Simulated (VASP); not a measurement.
Wanted: the native input for a VASP 6.6.1 run.

| Quantity | Value |
| --- | --- |
| Task | single point |
| Functional | r2SCAN |
| Potentials or basis | VASP PAW PBE potentials, release 64 (B, Se) |
| Cutoff | 550 eV |
| k mesh | 11 × 11 × 11 |
| Occupations | fermi-dirac, width 0.1 eV |
| Spin | no spin polarisation |
| Dipole correction | no |
| Further INCAR settings | ALGO = Normal; EDIFF = 1e-06; NBANDS = 12 |

The system is BSe.

```
CELL_PARAMETERS angstrom
0.00000 2.57638 2.57638
2.57638 0.00000 2.57638
2.57638 2.57638 0.00000
ATOMIC_POSITIONS crystal
B 0.50000 0.50000 0.50000
Se 0.00000 0.00000 0.00000
```

The input as run:

POSCAR

```
BSe
1.0
    0.0000000000      2.5763760000      2.5763760000
    2.5763760000      0.0000000000      2.5763760000
    2.5763760000      2.5763760000      0.0000000000
B Se
1 1
Direct
    0.5000000000      0.5000000000      0.5000000000
    0.0000000000      0.0000000000      0.0000000000
```

INCAR.step1

```
SYSTEM = BSe
PREC = Accurate
ENCUT = 550
ISMEAR = -1
SIGMA = 0.1
LREAL = .FALSE.
LASPH = .TRUE.
NELM = 120
NBANDS = 12
GGA = PE
ALGO = Normal
EDIFF = 1E-5
LWAVE = .TRUE.
LCHARG = .FALSE.
GGA_COMPAT = .FALSE.
```

INCAR.step2

```
SYSTEM = BSe
PREC = Accurate
ENCUT = 550
EDIFF = 1E-6
ISMEAR = -1
SIGMA = 0.1
LREAL = .FALSE.
LASPH = .TRUE.
NELM = 120
ALGO = Normal
ISIF = 2
LWAVE = .FALSE.
LCHARG = .TRUE.
METAGGA = R2SCAN
LMIXTAU = .TRUE.
LELF = .TRUE.
LVHAR = .TRUE.
NBANDS = 12
ISTART = 1
GGA_COMPAT = .FALSE.
```

KPOINTS

```
regular mesh
0
G
  11 11 11
  0 0 0
```

Potentials or basis: VASP PAW PBE potentials, release 64 (B, Se).

Command:

```console
$ cat potpaw_PBE.64/B/POTCAR potpaw_PBE.64/Se/POTCAR > POTCAR
$ cp INCAR.step1 INCAR
$ mpirun -np 1 vasp_std > vasp.out
$ cp INCAR.step2 INCAR
$ mpirun -np 1 vasp_std > vasp.out
```

Results of the run:

```yaml
Pressure: -17.1 GPa
Band_gap_on_the_k_mesh: zero (an odd number of electrons rules out a gap without spin polarisation)
```

Caveat: the cell stands under tension; the PAW data sets were made with another functional, which shifts forces and pressure a little; an odd number of electrons without spin polarisation forces a metal; a magnetic or distorted state may lie lower.

It took 110 s on 1 thread of Intel Xeon 8481C, with other jobs on the host, peak memory 0.18 GiB.
